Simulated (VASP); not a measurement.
**SiC: single point with r2SCAN**

System: SiC, a slab with vacuum.

```
C Si
1.0
     3.20200    0.00000    0.00000
    -1.60100    2.77301    0.00000
     0.00000    0.00000   28.00000
C Si
1 1
Direct
  0.33333 0.66667 0.50511
  0.66667 0.33333 0.49489
```

```
Program             : VASP 6.6.1
Task                : single point
Functional          : r2SCAN
Potentials or basis : VASP PAW PBE potentials, release 64 (C, Si)
Cutoff              : 580 eV
k mesh              : 9 × 9 × 1
Occupations         : gaussian, width 0.02 eV
Spin                : no spin polarisation
```

The largest force is 1.825 eV/Å and the band gap on the k mesh is 2.05 eV.

Forces on the atoms (eV/Å):
```
C    0.000  0.000 -1.825
Si   0.000  0.000  1.825
```

Levels at points of the mesh, in eV from the valence-band top:
| k point | band 2 | band 3 | band 4 | band 5 | band 6 | band 7 |
| --- | --- | --- | --- | --- | --- | --- |
| (0.00, 0.00, 0.00) | -3.75 | -1.28 | -1.28 | 2.72 | 4.81 | 5.19 |

Run time: 2.8 min on 1 thread of Intel(R) Xeon(R) 6975P-C (Granite Rapids) (shared host), peak memory 0.46 GiB.

Caveat: the PAW data sets were made with another functional, which shifts forces and pressure a little.
